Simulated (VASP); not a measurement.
A run of VASP 6.6.1:

POSCAR

```
Cd3O4
1.0
    4.7000000000      0.0000000000      0.0000000000
    0.0000000000      4.7000000000      0.0000000000
    0.0000000000      0.0000000000      4.7000000000
Cd O
3 4
Direct
    0.0000000000      0.5000000000      0.5000000000
    0.5000000000      0.0000000000      0.5000000000
    0.5000000000      0.5000000000      0.0000000000
    0.5000000000      0.5000000000      0.5000000000
    0.5000000000      0.0000000000      0.0000000000
    0.0000000000      0.5000000000      0.0000000000
    0.0000000000      0.0000000000      0.5000000000
```

The input INCAR.step1:

```
PREC = Accurate
ENCUT = 520
EDIFF = 1E-6
ISMEAR = -1
SIGMA = 0.01
LREAL = False
LASPH = True
NELM = 200
ALGO = Normal
ISIF = 2
LWAVE = False
LCHARG = True
ISPIN = 2
MAGMOM = 0 0 0 0.5 0.5 0.5 0.5
GGA = PE
NBANDS = 43
NELECT = 61.0
GGA_COMPAT = False
NEDOS = 2001
LORBIT = 11
```

File INCAR.step2:

```
PREC = Accurate
ENCUT = 520
EDIFF = 1E-6
ISMEAR = 0
SIGMA = 0.01
LREAL = False
LASPH = True
NELM = 200
ALGO = Normal
ISIF = 2
LWAVE = False
LCHARG = False
ISPIN = 2
MAGMOM = 0 0 0 0.5 0.5 0.5 0.5
LORBIT = 11
GGA = PE
NBANDS = 43
NEDOS = 2001
ICHARG = 11
NELECT = 61.0
GGA_COMPAT = False
```

KPOINTS

```
Automatic mesh
0
Gamma
  1 1 1
```

Potentials or basis: VASP PAW PBE potentials, release 64 (Cd, O).

The run is started by

```console
$ cat potpaw_PBE.64/Cd/POTCAR potpaw_PBE.64/O/POTCAR > POTCAR
$ cp INCAR.step1 INCAR
$ mpirun -np 1 vasp_std > vasp.out
$ cp INCAR.step2 INCAR
$ mpirun -np 1 vasp_std > vasp.out
```

Hardware: 1 thread of Intel Xeon 8481C, with other jobs on the host.

Q: How long does it take, and how much memory?

A: Run time: 120 s on 1 thread of Intel Xeon 8481C, with other jobs on the host, peak memory 0.24 GiB. Counts: k points 1.
